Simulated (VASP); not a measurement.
A run of VASP 6.6.1 is set up as follows.

The input INCAR:

```
  ALGO = Normal
  EDIFF = 1E-6
  ENCUT = 400
  GGA = PE
  GGA_COMPAT = False
  ISIF = 2
  ISMEAR = 1
  LASPH = True
  LCHARG = False
  LREAL = False
  LWAVE = False
  NBANDS = 28
  NELM = 120
  NELMDL = -8
  PREC = Accurate
  SIGMA = 0.1
```

The input KPOINTS:

```
k-points
0
Gamma
  4 4 2
```

File POSCAR:

```
TlBr
1.0
    3.9800000000      0.0000000000      0.0000000000
    0.0000000000      3.9800000000      0.0000000000
    0.0000000000      0.0000000000      8.4600000000
Tl Br
2 2
Direct
    0.0000000000      0.0000000000      0.0000000000
    0.0000000000      0.0000000000      0.4704491726
    0.5000000000      0.5000000000      0.2352245863
    0.5000000000      0.5000000000      0.7056737589
```

Potentials or basis: VASP PAW PBE potentials, release 64 (Tl_d, Br).

Launch:

```sh
$ cat potpaw_PBE.64/Tl_d/POTCAR potpaw_PBE.64/Br/POTCAR > POTCAR
$ mpirun -np 1 vasp_std > vasp.out
```

**Question.** Estimate the band gap on the k mesh.

**Answer.** 1.77 eV (least direct gap 1.86 eV).

**Question.** Estimate the largest force.

**Answer.** 0.356 eV/Å.

Forces on the atoms (eV/Å):
```
Tl   0.000  0.000 -0.242
Tl   0.000  0.000  0.356
Br   0.000  0.000 -0.339
Br   0.000  0.000  0.225
```

Caveat: spin-orbit coupling is left out, which moves the levels of the heavy elements.

Timing: the PBE single point behind this (4 atoms in its input) took 74 s (wall time) on one MPI rank of Intel Xeon 8259CL. The host was shared, so the time is rough.
